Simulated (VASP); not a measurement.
Wanted: the native input for a VASP 6.6.1 run.

- Task: single point
- Functional: PBE
- Potentials or basis: VASP PAW PBE potentials, release 64 (Mo_sv, S)
- Cutoff: 500 eV
- k mesh: 8 × 8 × 8
- Occupations: methfessel-paxton, width 0.025 eV
- Spin: no spin polarisation
- Dipole correction: no
- Further INCAR settings: ALGO = Normal; EDIFF = 1e-06; NBANDS = 20

The structure of MoS2 lies in POSCAR:

```
MoS2
1.0
    1.5800000000      0.9122130000      6.1500000000
   -1.5800000000      0.9122130000      6.1500000000
    0.0000000000     -1.8244270000      6.1500000000
Mo S
1 2
Direct
    0.0000000000      0.0000000000      0.0000000000
    0.2500000000      0.2500000000      0.2500000000
    0.4170000000      0.4170000000      0.4170000000
```

One way to write it, as run:

INCAR

```
SYSTEM = MoS2
  ALGO = Normal
  EDIFF = 1E-6
  ENCUT = 500
  GGA = PE
  GGA_COMPAT = .False.
  ISIF = 2
  ISMEAR = 1
  LASPH = .True.
  LCHARG = .False.
  LREAL = .False.
  LWAVE = .False.
  NBANDS = 20
  NELM = 120
  PREC = Accurate
  SIGMA = 0.025
```

KPOINTS

```
k-points
0
Gamma
  8 8 8
  0 0 0
```

Potentials or basis: VASP PAW PBE potentials, release 64 (Mo_sv, S).

The run is started by

```bash
$ cat potpaw_PBE.64/Mo_sv/POTCAR potpaw_PBE.64/S/POTCAR > POTCAR
$ mpirun -np 1 vasp_std > vasp.out
```

It gave:

```
Pressure               : 5.2 GPa
Largest force          : 0.507 eV/Å
Band gap on the k mesh : 1.04 eV (least direct gap 2.03 eV)
```

Caveat: the cell stands under pressure.

Run time: 5.1 min on 1 thread of Intel Xeon 8481C, with other jobs on the host, peak memory 0.34 GiB.
